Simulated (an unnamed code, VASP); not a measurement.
Two plane-wave programs on ZrTiN

```
Zr Ti N
1.0
     3.26146    0.00000    0.00000
     0.00000    3.26146    0.00000
     0.00000    0.00000    8.00278
Zr Ti N
2 2 2
Direct
  0.00000 0.50000 0.63696
  0.50000 0.00000 0.36304
  0.00000 0.50000 0.09736
  0.50000 0.00000 0.90264
  0.00000 0.50000 0.35440
  0.50000 0.00000 0.64560
```

Alike in both runs: functional PBE; k mesh 12 × 12 × 6; occupations fermi-dirac, width 0.15 eV; no spin polarisation.

The unnamed code relaxed the structure, and its values are those at the end. VASP's run is a single point on that final structure, the one shown.

|  | VASP | unnamed code |
| --- | --- | --- |
| version | VASP 6.6.1 | unnamed code |
| potentials or method | VASP PAW PBE potentials, release 64 (Zr_sv, Ti_sv, N) | scalar-relativistic, plane waves, PAW |
| plane-wave cutoff (eV) | 600 | 420 |
| valence electrons in the cell | 58 | 58 |

```csv
,VASP,unnamed code,unnamed code less VASP
gap on the k mesh at the Fermi level (eV),none,none,-
pressure (GPa),0.1,0.0,-0.05
rms of the force components (eV/Å),0.013,0.000,-0.0132
```

A gap of «none» marks a metal or a gap that the smearing closes. With one functional, cell and mesh, what is left measures potentials, basis and numerics.

Time and hardware:

- unnamed code: 36 s of wall time on 4 threads of an Intel Xeon Platinum 8488C (Sapphire Rapids), started by `dft run input.yaml --threads 4 --pin off --max-ram 8192MiB --backend cpu --events-out ev --progress --plain --runs-dir out`.

Each time is that of a single run on a host shared with other jobs, which can slow it. The unnamed code's time covers its whole relaxation, of 7 steps. The unnamed code was a development build.
